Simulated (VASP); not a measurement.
# HoAuCl4 (P6/mmm) in VASP: further runs

The runs below take HoAuCl4 through relaxation of cell and atoms, single point, with PBE.

All numbers are computed with VASP 6.6.1; they aren't measurements. Logs are shortened: lines on timing, memory, paths and dates and some standing lists are left out, and cuts for length are marked.

**1. The cell of the first run**

The structure is hexagonal, space group P6/mmm (No. 191). The conventional cell has a = 5.075 Å, b = 5.075 Å, c = 7.625 Å, α = 90.00°, β = 90.00°, γ = 120.00°. Within 4.7 Å of Ho (site symmetry 6/mmm) lie 12 Cl at 3.58 Å and 2 Au at 3.81 Å. Au (site symmetry 6/mmm) has 12 Cl at 3.41 Å and 2 Ho at 3.81 Å within 4.5 Å. Cl (site symmetry 3m) has 4 Cl at 2.93 to 3.51 Å and 3 Au at 3.41 Å and 3 Ho at 3.58 Å within 3.9 Å.

The cell was generated, and may not be a known phase.

**2. Relaxation of cell and atoms, PBE**

INCAR

```
SYSTEM = HoAuCl4
  PREC = Accurate
  ENCUT = 500
  EDIFF = 1E-7
  ISMEAR = 0
  SIGMA = 0.1
  LREAL = .FALSE.
  LASPH = .TRUE.
  NELM = 200
  ALGO = Normal
  ISIF = 3
  LWAVE = .FALSE.
  LCHARG = .FALSE.
  GGA = PE
  IBRION = 2
  NSW = 90
  EDIFFG = -0.04
  GGA_COMPAT = .FALSE.
  NELMIN = 4
  LMAXMIX = 6
```

KPOINTS

```
regular mesh
0
G
  6 6 2
  0 0 0
```

POSCAR

```
HoAuCl4
1.0
    5.0748288800      0.0000000000      0.0000000000
   -2.5374144400      4.3949307300      0.0000000000
    0.0000000000      0.0000000000      7.6251776000
Ho Au Cl
1 1 4
Direct
    0.0000000000      0.0000000000      0.5000000000
    0.0000000000      0.0000000000      0.0000000000
    0.3333333300      0.6666666700      0.7699642000
    0.3333333300      0.6666666700      0.2300358000
    0.6666666700      0.3333333300      0.2300358000
    0.6666666700      0.3333333300      0.7699642000
```

Potentials or basis: VASP PAW PBE potentials, release 64 (Ho_3, Au, Cl), 4f in core.

Command:

```
cat potpaw_PBE.64/Ho_3/POTCAR potpaw_PBE.64/Au/POTCAR potpaw_PBE.64/Cl/POTCAR > POTCAR
mpirun -np 1 vasp_std > vasp.out
```

OUTCAR:

```text
SYSTEM = HoAuCl4
   PREC = Accurate
   ENCUT = 500
   EDIFF = 1E-7
   ISMEAR = 0
   LREAL = .FALSE.
   LASPH = .TRUE.
   NELM = 200
   ISIF = 3
   GGA = PE
   IBRION = 2
   NSW = 90
   EDIFFG = -0.04
   NELMIN = 4

 ion  position               nearest neighbor table
   1  0.000  0.000  0.500-
   2  0.000  0.000  0.000-
   3  0.333  0.667  0.770-
   4  0.333  0.667  0.230-
   5  0.667  0.333  0.230-
   6  0.667  0.333  0.770-

  LATTYP: Found a hexagonal cell.
 ALAT       =     5.0748288800
 C/A-ratio  =     1.5025487125

  Lattice vectors:

 A1 = (   5.0748288800,   0.0000000000,   0.0000000000)
 A2 = (  -2.5374144400,   4.3949307300,   0.0000000000)
 A3 = (   0.0000000000,   0.0000000000,   7.6251776000)

Analysis of symmetry for initial positions (statically):
=====================================================================
 Subroutine PRICEL returns:
 Original cell was already a primitive cell.

 Routine SETGRP: Setting up the symmetry group for a
 hexagonal supercell.

 Subroutine GETGRP returns: Found 24 space group operations
 (whereof 24 operations were pure point group operations)
 out of a pool of 24 trial point group operations.

The static configuration has the point symmetry D_6h.

Analysis of symmetry for dynamics (positions and initial velocities):
=====================================================================
 Subroutine PRICEL returns:
 Original cell was already a primitive cell.

 Routine SETGRP: Setting up the symmetry group for a
 hexagonal supercell.

 Subroutine GETGRP returns: Found 24 space group operations
 (whereof 24 operations were pure point group operations)
 out of a pool of 24 trial point group operations.

The dynamic configuration has the point symmetry D_6h.

 Subroutine INISYM returns: Found 24 space group operations
 (whereof 24 operations are pure point group operations),
 and found     1 'primitive' translations

----------------------------------------------------------------------------------------

                                     Primitive cell

  volume of cell :     170.0683

  direct lattice vectors                    reciprocal lattice vectors
     5.074828880  0.000000000  0.000000000     0.197050979  0.113767436  0.000000000
    -2.537414440  4.394930730  0.000000000     0.000000000  0.227534872  0.000000000
     0.000000000  0.000000000  7.625177600     0.000000000  0.000000000  0.131144486

  length of vectors
     5.074828880  5.074828880  7.625177600     0.227534872  0.227534872  0.131144486

  position of ions in fractional coordinates (direct lattice)
     0.000000000  0.000000000  0.500000000
     0.000000000  0.000000000  0.000000000
     0.333333330  0.666666670  0.769964200
     0.333333330  0.666666670  0.230035800
     0.666666670  0.333333330  0.230035800
     0.666666670  0.333333330  0.769964200

  ion indices of the primitive-cell ions
   primitive index   ion index
                 1           1
                 2           2
                 3           3
                 4           4
                 5           5
                 6           6

----------------------------------------------------------------------------------------

 KPOINTS: regular mesh

Automatic generation of k-mesh.
 Grid dimensions read from file:
 generate k-points for:    6    6    2

 Generating k-lattice:

  Cartesian coordinates                     Fractional coordinates (reciprocal lattice)
     0.032841830  0.018961239  0.000000000     0.166666667  0.000000000  0.000000000
     0.000000000  0.037922479  0.000000000     0.000000000  0.166666667  0.000000000
     0.000000000  0.000000000  0.065572243     0.000000000  0.000000000  0.500000000

  Length of vectors
     0.037922479  0.037922479  0.065572243

  Shift w.r.t. Gamma in fractional coordinates (k-lattice)
     0.000000000  0.000000000  0.000000000

 Subroutine IBZKPT returns following result:
 ===========================================

 Found     14 irreducible k-points:

 Following reciprocal coordinates:
            Coordinates               Weight
  0.000000  0.000000  0.000000      1.000000
  0.166667 -0.000000  0.000000      6.000000
  0.333333 -0.000000  0.000000      6.000000
  0.500000 -0.000000  0.000000      3.000000
  0.166667  0.166667  0.000000      6.000000
  0.333333  0.166667  0.000000     12.000000
  0.333333  0.333333  0.000000      2.000000
  0.000000  0.000000  0.500000      1.000000
  0.166667 -0.000000  0.500000      6.000000
  0.333333 -0.000000  0.500000      6.000000
  0.500000 -0.000000  0.500000      3.000000
  0.166667  0.166667  0.500000      6.000000
  0.333333  0.166667  0.500000     12.000000
  0.333333  0.333333  0.500000      2.000000
   k-points           NKPTS =     14   k-points in BZ     NKDIM =     14   number of bands    NBANDS=     28
   number of dos      NEDOS =    301   number of ions     NIONS =      6
   total plane-waves  NPLWV =  89600
   dimension x,y,z NGX =    40 NGY =   40 NGZ =   56
   dimension x,y,z NGXF=    80 NGYF=   80 NGZF=  112
   ions per type =               1   1   4
   NGX,Y,Z   is equivalent  to a cutoff of  13.10, 13.10, 12.21 a.u.
   NGXF,Y,Z  is equivalent  to a cutoff of  26.21, 26.21, 24.42 a.u.
 SYSTEM =  HoAuCl4
   PREC   = accura    normal or accurate (medium, high low for compatibility)
   ISTART =      0    job   : 0-new  1-cont  2-samecut
   ICHARG =      2    charge: 1-file 2-atom 10-const
   ISPIN  =      1    spin polarized calculation?
   LNONCOLLINEAR =      F non collinear calculations
   LSORBIT =      F    spin-orbit coupling
   LASPH  =      T    aspherical Exc in radial PAW
   ENCUT  =  500.0 eV  36.75 Ry    6.06 a.u.   9.25  9.25 13.90*2*pi/ulx,y,z
   NELM   =    200;   NELMIN=  4; NELMDL= -5     # of ELM steps
   EDIFF  = 0.1E-06   stopping-criterion for ELM
   LREAL  =      F    real-space projection
   EDIFFG = -.4E-01   stopping-criterion for IOM
   NSW    =     90    number of steps for IOM
   IBRION =      2    ionic relax: 0-MD 1-quasi-New 2-CG
   NFREE  =      1    steps in history (QN), initial steepest desc. (CG)
   ISIF   =      3    stress and relaxation
   ISYM   =      2    0-nonsym 1-usesym 2-fastsym
   POTIM  = 0.5000    time-step for ionic-motion
   TEBEG  =    0.0;   TEEND  =   0.0 temperature during run
   PSTRESS=    0.0 pullay stress
   NELECT =      48.0000    total number of electrons
   NUPDOWN=      -1.0000    fix difference up-down
   EMIN   =  10.00;   EMAX   =-10.00  energy-range for DOS
   EFERMI =   0.00;   METHOD = LEGACY
   ISMEAR =     0;   SIGMA  =   0.10  broadening in eV -4-tet -1-fermi 0-gaus
   EFERMI_NEDOS =   21; number of points for ismear=-14 and -15
   IALGO  =     38    algorithm
   IMIX   =      4    mixing-type and parameters
     AMIX     =   0.40;   BMIX     =  1.00
     AMIX_MAG =   1.60;   BMIX_MAG =  1.00
  volume/ion in A,a.u.               =      28.34       191.28
  Fermi-wavevector in a.u.,A,eV,Ry     =   1.073859  2.029300 15.689886  1.153174
  Thomas-Fermi vector in A             =   2.209671
   LORBIT       =      0    0 simple, 1 ext, 2 COOP (PROOUT), +10 PAW based schemes
   GGA     = PE    functional components
   LHFCALC =     F    Hartree Fock is set to
   AEXX    =    0.0000 exact exchange contribution
   IVDW    =     0    specifies the selected vdW correction
   LEPSILON=     F    determine dielectric tensor
   LRPA    =     F    only Hartree local field effects (RPA)
 conjugate gradient relaxation of ions
 non-spin polarized calculation
 Gauss-broadening in eV      SIGMA  =   0.10
  energy-cutoff  :      500.00
  volume of cell :      170.07
 maximum number of plane-waves:      4354
 NGX is ok and might be reduce to    40

--------------------------------------- Ionic step        1  -------------------------------------------

 number of electron      48.0000005 magnetization

 Free energy of the ion-electron system (eV)
  ---------------------------------------------------
  ext. energy  EPLUGINS =         0.00000000
  ---------------------------------------------------
  free energy    TOTEN  =       -15.99937950 eV

  energy without entropy =      -15.99104732  energy(sigma->0) =      -15.99521341

------------------------ aborting loop because EDIFF is reached ----------------------------------------

  FORCE on cell =-STRESS in cart. coord.  units (eV):
  Direction    XX          YY          ZZ          XY          YZ          ZX
  --------------------------------------------------------------------------------------
  -------------------------------------------------------------------------------------
  Total       -3.5314052     -3.5314052    -13.4035107      0.0000000      0.0000000      0.0000000
  in kB      -33.2686164    -33.2686164   -126.2716189      0.0000000      0.0000000      0.0000000
  external PRESSURE =     -64.2696172 kB  Pullay stress =       0.0000000 kB
[... 67 lines left out ...]
--------------------------------------- Ionic step        3  -------------------------------------------

 number of electron      48.0000002 magnetization

 E-fermi :   3.9978     XC(G=0): -10.0920

 val. band max:        3.9864699162   @ k =   0.3333   0.3333   0.5000
 cond. band min:       4.0141253362   @ k =   0.3333   0.3333   0.5000
 fundamental gap:      0.0276554200
 Fermi energy:         3.9977537631

 k-point     1 :       0.0000    0.0000    0.0000
  band No.  band energies     occupation
      1     -21.4379      2.00000
      2     -21.3844      2.00000
      3     -21.3844      2.00000
      4     -11.7202      2.00000
      5     -11.0178      2.00000
      6      -9.6058      2.00000
[... 456 lines left out ...]
  FREE ENERGIE OF THE ION-ELECTRON SYSTEM (eV)
  ---------------------------------------------------
  free  energy   TOTEN  =       -17.9525629327 eV

  energy  without entropy=      -17.9313200385  energy(sigma->0) =      -17.94194149

 E-fermi :   3.8217     XC(G=0): -10.1012

 val. band max:        3.8068533244   @ k =   0.3333   0.1667   0.0000
 cond. band min:       3.8515426396   @ k =   0.0000   0.0000   0.0000
 fundamental gap:      0.0446893152
 Fermi energy:         3.8217012382

 k-point     1 :       0.0000    0.0000    0.0000
  band No.  band energies     occupation
      1     -21.1798      2.00000
      2     -21.1076      2.00000
      3     -21.1076      2.00000
      4     -11.8961      2.00000
      5     -11.0996      2.00000
      6      -9.7976      2.00000
[... 423 lines left out ...]
     27       7.3334      0.00000
     28       7.3334      0.00000

[... ionic steps 4 to 7 ...]

--------------------------------------- Ionic step        8  -------------------------------------------

 number of electron      47.9999999 magnetization

------------------------ aborting loop because EDIFF is reached ----------------------------------------
[... 75 lines left out ...]
--------------------------------------- Ionic step       10  -------------------------------------------

 number of electron      47.9999999 magnetization

 Free energy of the ion-electron system (eV)
  ---------------------------------------------------
  ext. energy  EPLUGINS =         0.00000000
  ---------------------------------------------------
  free energy    TOTEN  =       -18.26791001 eV

  energy without entropy =      -18.24009078  energy(sigma->0) =      -18.25400040

 E-fermi :   3.6826     XC(G=0):  -9.9886

 val. band max:        3.6603161343   @ k =   0.3333   0.1667   0.0000
 cond. band min:       3.7616458973   @ k =   0.5000  -0.0000   0.0000
 fundamental gap:      0.1013297630
 Fermi energy:         3.6825794536

 k-point     1 :       0.0000    0.0000    0.0000
  band No.  band energies     occupation
      1     -21.4143      2.00000
      2     -21.3410      2.00000
      3     -21.3410      2.00000
      4     -12.0498      2.00000
      5     -11.3710      2.00000
      6      -9.8855      2.00000
[... 456 lines left out ...]
  FREE ENERGIE OF THE ION-ELECTRON SYSTEM (eV)
  ---------------------------------------------------
  free  energy   TOTEN  =       -18.2679100107 eV

  energy  without entropy=      -18.2400907835  energy(sigma->0) =      -18.25400040

 reached required accuracy - stopping structural energy minimisation
```

It took 11 min on 1 thread of Intel Xeon Platinum 8488C (Sapphire Rapids), shared host; peak memory 0.33 GiB.

Results:

```
Free energy                           : -18.2679 eV
Relaxed volume                        : 21.88 Å³/atom
Relaxed cell                          : a = 4.825 Å, b = 4.825 Å, c = 6.510 Å, α = 90.00°, β = 90.00°, γ = 120.00°
Space group after relaxing (to 0.1 Å) : P6/mmm (No. 191)
Energy gained by relaxing             : 378.1 meV/atom
Ionic steps                           : 10
Pressure after relaxing               : 0.2 GPa
Largest force after relaxing          : 0.038 eV/Å
Band gap on the k mesh                : zero (bands 24 and 25 overlap by 0.37 eV)
```

Forces in eV/Å, atoms in the order of the input:
```
Ho   0.000  0.000  0.000
Au   0.000  0.000  0.000
Cl   0.000  0.000 -0.038
Cl   0.000  0.000  0.038
Cl   0.000  0.000  0.038
Cl   0.000  0.000 -0.038
```

Step by step:
```tsv
step	energy change (eV)	largest force (eV/Å)	pressure (GPa)	volume (Å³)
1	0.0000	1.1964	-6.43	170.07
2	-1.5810	1.0929	-3.58	143.25
3	-1.9532	0.9889	0.49	129.22
4	-1.9551	0.9667	1.42	127.00
5	-2.1426	0.5109	0.99	127.72
6	-2.2216	0.0346	0.90	128.61
7	-2.2664	0.0809	-0.15	131.86
8	-2.2665	0.0845	-0.17	131.94
9	-2.2683	0.0534	0.06	131.51
10	-2.2685	0.0375	0.18	131.29
```

Final structure:
```
CELL_PARAMETERS angstrom
4.82548 0.00000 0.00000
-2.41274 4.17899 0.00000
0.00000 0.00000 6.51038
ATOMIC_POSITIONS crystal
Ho 0.00000 0.00000 0.50000
Au 0.00000 0.00000 0.00000
Cl 0.33333 0.66667 0.73252
Cl 0.33333 0.66667 0.26748
Cl 0.66667 0.33333 0.26748
Cl 0.66667 0.33333 0.73252
```

Caveat: the k points lie up to 0.48 Å⁻¹ apart in the final cell; the volume moved by over 15 % at a fixed basis, so the end points are rough; spin-orbit coupling is left out, which moves the levels of the heavy elements; the 4f electrons are frozen in the core, so they carry no moment and show no levels; the run has no spin polarisation. With open d or f shells a metallic result of PBE can be an artefact of self-interaction; +U or a hybrid may open a gap.

**3. Single point, PBE**

This run uses another cell than the first one, of 21.98 Å³/atom.

INCAR

```
PREC = Accurate
ENCUT = 500
EDIFF = 1E-6
ISMEAR = 0
SIGMA = 0.1
LREAL = F
LASPH = T
NELM = 200
ALGO = Normal
ISIF = 2
LWAVE = F
LCHARG = T
GGA = PE
LELF = T
LVHAR = T
NBANDS = 33
GGA_COMPAT = F
LMAXMIX = 6
```

KPOINTS

```
Automatic mesh
0
Gamma
  12 12 6
```

POSCAR

```
HoAuCl4
1.0
    4.8414417666      0.0000000000      0.0000000000
   -2.4207208833      4.1928115608      0.0000000000
    0.0000000000      0.0000000000      6.4956822694
Ho Au Cl
1 1 4
Direct
    0.0000000000      0.0000000000      0.5000000000
    0.0000000000      0.0000000000      0.0000000000
    0.3333333333      0.6666666667      0.7326055457
    0.3333333333      0.6666666667      0.2673944543
    0.6666666667      0.3333333333      0.2673944543
    0.6666666667      0.3333333333      0.7326055457
```

Potentials or basis: VASP PAW PBE potentials, release 64 (Ho_3, Au, Cl), 4f in core.

Command:

```
cat potpaw_PBE.64/Ho_3/POTCAR potpaw_PBE.64/Au/POTCAR potpaw_PBE.64/Cl/POTCAR > POTCAR
mpirun -np 1 vasp_std > vasp.out
```

Wall time 4.3 min (1 thread of Intel Xeon Platinum 8488C (Sapphire Rapids), shared host); peak memory 0.43 GiB.

Results (log left out):

```yaml
Free_energy: -18.2820 eV
Pressure: -0.2 GPa
Largest_force: 0.008 eV/Å
Band_gap_on_the_k_mesh: zero (bands 24 and 25 overlap by 0.36 eV)
```

Forces in eV/Å, atoms in the order of the input:
```
Ho   0.000  0.000  0.000
Au   0.000  0.000  0.000
Cl   0.000  0.000 -0.008
Cl   0.000  0.000  0.008
Cl   0.000  0.000  0.008
Cl   0.000  0.000 -0.008
```

Stress tensor (GPa, compression positive):
```
-0.24  0.00  0.00
 0.00 -0.24  0.00
 0.00  0.00 -0.11
```

Levels at points of the mesh, in eV from the Fermi level:
```csv
k point,band 21,band 22,band 23,band 24,band 25,band 26,band 27,band 28
"(0.00, 0.00, 0.00)",-1.60,-0.89,-0.89,-0.48,-0.21,3.17,3.17,3.68
"(0.50, 0.00, 0.00)",-0.78,-0.74,-0.72,-0.23,0.01,3.27,3.45,3.62
"(0.00, 0.00, 0.50)",-1.90,-1.03,-0.87,-0.87,0.68,1.06,3.26,3.26
"(0.50, 0.00, 0.50)",-1.25,-1.20,-0.93,-0.10,0.79,1.59,3.30,3.30
```

Caveat: spin-orbit coupling is left out, which moves the levels of the heavy elements; the 4f electrons are frozen in the core, so they carry no moment and show no levels; the run has no spin polarisation. Spin polarisation is off, so any magnetic state and its effect on volume and gap are missing.

[end of part 1 of 2]

The gap in the log of VASP goes by the Fermi energy; the results here count the filled bands.